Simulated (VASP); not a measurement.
# Ir3C in VASP: further runs, part 2 of 2

VASP 6.6.1. The steps go on from the part before.

### 3 Single point, LDA, collinear spin

The input, INCAR:

```
SYSTEM = Ir3C
ALGO = Normal ; DIPOL = 0.5 0.5 0.352
EDIFF = 1E-6 ; ENCUT = 520
GGA = CA ; IDIPOL = 3
ISIF = 2 ; ISMEAR = 0
ISPIN = 2 ; LASPH = .TRUE.
LCHARG = .FALSE. ; LDIPOL = .TRUE.
LMAXMIX = 4 ; LORBIT = 11
LREAL = .FALSE. ; LWAVE = .FALSE.
MAGMOM = 0 0 0 2 ; NBANDS = 28
NELM = 150 ; PREC = Accurate
SIGMA = 0.1
```

The input, KPOINTS:

```
k-points
0
G
  12 12 1
  0 0 0
```

The input, POSCAR:

```
Ir3C
1.0
    2.6946510889      0.0000000000      0.0000000000
   -1.3473255444      2.3336362973      0.0000000000
    0.0000000000      0.0000000000     21.2769546740
Ir C
3 1
Direct
    0.6666666667      0.3333333333      0.1879968286
    0.3333333333      0.6666666667      0.2885049938
    0.0000000000      0.0000000000      0.3890103072
    0.6666666667     -0.6666666667      0.5408177463
```

Potentials or basis: VASP PAW LDA potentials, release 64 (Ir, C).

Launch:

```
> cat potpaw_LDA.64/Ir/POTCAR potpaw_LDA.64/C/POTCAR > POTCAR
> mpirun -np 1 vasp_std > vasp.out
```

OUTCAR:

```text
SYSTEM = Ir3C
   EDIFF = 1E-6
   ENCUT = 520
   GGA = CA
   ISIF = 2
   ISMEAR = 0
   ISPIN = 2
   LASPH = .TRUE.
   LORBIT = 11
   LREAL = .FALSE.
   NELM = 150
   PREC = Accurate

 ion  position               nearest neighbor table
   1  0.667  0.333  0.188-   2 2.64   2 2.64   2 2.64
   2  0.333  0.667  0.289-   3 2.64   3 2.64   3 2.64   1 2.64   1 2.64   1 2.64
   3  0.000  0.000  0.389-   2 2.64   2 2.64   2 2.64
   4  0.667  0.333  0.541-

  LATTYP: Found a hexagonal cell.
 ALAT       =     2.6946510889
 C/A-ratio  =     7.8959961687
[... 1368 lines left out ...]
     2.694651089  0.000000000  0.000000000     0.371105559  0.214257895  0.000000000
    -1.347325544  2.333636297  0.000000000     0.000000000  0.428515789  0.000000000
     0.000000000  0.000000000 21.276954674     0.000000000  0.000000000  0.046999207

 POSITION                                       TOTAL-FORCE (eV/Angst)
 -----------------------------------------------------------------------------------
      1.34733      0.77788      4.00000        -0.000000     -0.000000     -0.185623
     -0.00000      1.55576      6.13851        -0.000000     -0.000000      0.252061
      0.00000      0.00000      8.27695        -0.000000     -0.000000      0.667651
      1.34733      0.77788     11.50695         0.000000      0.000000     -0.734089
 -----------------------------------------------------------------------------------
    total drift:                               -0.000000      0.000000      0.000197

  FREE ENERGIE OF THE ION-ELECTRON SYSTEM (eV)
  ---------------------------------------------------
  free  energy   TOTEN  =       -32.3830615311 eV

  energy  without entropy=      -32.3671416581  energy(sigma->0) =      -32.37510159

 vacuum level on the upper side and lower side of the slab         5.857         5.429

 total charge

# of ion       s       p       d       tot
------------------------------------------
    1        0.688   0.619   6.973   8.280
    2        0.694   0.792   7.035   8.522
    3        0.674   0.618   6.971   8.262
    4        1.059   0.848   0.000   1.906
--------------------------------------------------
tot          3.115   2.877  20.979  26.970

 magnetization (x)

# of ion       s       p       d       tot
------------------------------------------
    1       -0.000  -0.000  -0.004  -0.004
    2       -0.000  -0.000  -0.007  -0.007
    3       -0.001  -0.001  -0.013  -0.015
    4        0.007   0.073   0.000   0.080
--------------------------------------------------
tot          0.006   0.072  -0.024   0.054
```

It took 2.2 min on 1 thread of Intel Xeon 6975P-C (Granite Rapids), shared host; peak memory 0.29 GiB.

What came out:

```
Free energy                                           : -32.3831 eV
Largest force                                         : 0.734 eV/Å
Net moment                                            : 0.12 μB per cell
Site moments                                          : Ir -0.00, -0.01 (each value once); C +0.08 μB
Valence electrons inside the program's atomic spheres : Ir 8.28, 8.52, 8.26; C 1.91
```

Forces in eV/Å, atoms in the order of the input:
```
Ir   0.000  0.000 -0.186
Ir   0.000  0.000  0.252
Ir   0.000  0.000  0.668
C    0.000  0.000 -0.734
```

Levels at points of the mesh, in eV from the Fermi level:
Spin up:
| k point | band 14 | band 15 | band 16 | band 17 | band 18 | band 19 |
| --- | --- | --- | --- | --- | --- | --- |
| (0.00, 0.00, 0.00) | -1.20 | -1.20 | -0.57 | -0.37 | -0.37 | 0.77 |
| (0.50, 0.00, 0.00) | 0.56 | 0.71 | 0.91 | 1.21 | 1.58 | 1.69 |
Spin down:
```csv
k point,band 11,band 12,band 13,band 14,band 15,band 16,band 17,band 18,band 19,band 20
"(0.00, 0.00, 0.00)",-3.05,-3.05,-2.18,-1.20,-1.20,-0.54,-0.38,-0.38,0.77,0.77
"(0.50, 0.00, 0.00)",-1.32,-1.24,0.31,0.56,0.79,0.91,1.27,1.58,1.68,2.54
```

Caveat: spin-orbit coupling is left out, which moves the levels of the heavy elements.

### 4 Single point, LDA, collinear spin

The input, INCAR:

```
SYSTEM = Ir3C
  ALGO = Normal
  DIPOL = 0.5 0.5 0.331
  EDIFF = 1E-6
  ENCUT = 520
  IDIPOL = 3
  ISIF = 2
  ISMEAR = 0
  ISPIN = 2
  LASPH = .True.
  LCHARG = .False.
  LDIPOL = .True.
  LMAXMIX = 4
  LORBIT = 11
  LREAL = .False.
  LWAVE = .False.
  MAGMOM = 0 0 0 2
  NBANDS = 28
  NELM = 150
  PREC = Accurate
  SIGMA = 0.1
```

The input, KPOINTS:

```
k-points
0
Gamma
  12 12 1
  0 0 0
```

Changes to POSCAR since step 3:

```diff
@@ -11,2 +11,2 @@
     0.0000000000      0.0000000000      0.3890103072
-    0.6666666667     -0.6666666667      0.5408177463
+    0.3333333333     -0.3333333333      0.4590391258
```

Launch:

```
> cat potpaw_LDA.64/Ir/POTCAR potpaw_LDA.64/C/POTCAR > POTCAR
> mpirun -np 1 vasp_std > vasp.out
```

Run time: 2.6 min. Hardware: 1 thread of Intel Xeon 6975P-C (Granite Rapids), shared host; peak memory 0.28 GiB.

It converged, with:

- Free energy: -36.1392 eV
- Largest force: 3.599 eV/Å
- Net moment: 0.00 μB per cell
- Valence electrons inside the program's atomic spheres: Ir 8.27, 8.59, 8.73; C 2.13

Forces in eV/Å, atoms in the order of the input:
```
Ir   0.000  0.000 -0.474
Ir   0.000  0.000 -1.205
Ir   0.000  0.000  3.599
C    0.000  0.000 -1.920
```

Levels at points of the mesh, in eV from the Fermi level:
Spin up:
```
           k point  band 11  band 12  band 13  band 14  band 15  band 16  band 17  band 18  band 19  band 20
(0.00, 0.00, 0.00)    -3.31    -3.31    -1.92    -1.92    -0.91    -0.84    -0.84    -0.07     0.61     0.61
(0.50, 0.00, 0.00)    -2.10    -0.64    -0.03     0.27     0.62     1.09     1.21     1.62     2.99     3.53
```
Spin down:
```csv
k point,band 11,band 12,band 13,band 14,band 15,band 16,band 17,band 18,band 19,band 20
"(0.00, 0.00, 0.00)",-3.31,-3.31,-1.92,-1.92,-0.91,-0.84,-0.84,-0.08,0.61,0.61
"(0.50, 0.00, 0.00)",-2.10,-0.64,-0.03,0.27,0.62,1.09,1.21,1.62,2.99,3.53
```

Caveat: spin-orbit coupling is left out, which moves the levels of the heavy elements.

### 5 The runs side by side

| potentials or basis | cell | gap on the mesh (eV) | moment (μB) | largest force (eV/Å) |
| --- | --- | --- | --- | --- |
| VASP PAW LDA potentials, release 64 (Ir_sv_GW, C) | as given, atomic positions A | none | 0.00 | 2.76 |
| VASP PAW LDA potentials, release 64 (Ir, C) | as given, atomic positions B | none | 0.12 | 0.73 |
| VASP PAW LDA potentials, release 64 (Ir, C) | as given, atomic positions C | none | 0.00 | 3.60 |

Alike in all rows: task single point; level LDA; spin collinear; k mesh 12 × 12 × 1; cutoff (eV) 520; smearing gaussian 0.1 eV.

Caveats: spin-orbit coupling is left out, which moves the levels of the heavy elements.

Total energies depend on the potentials used, so only differences within one code and one set of settings carry meaning.
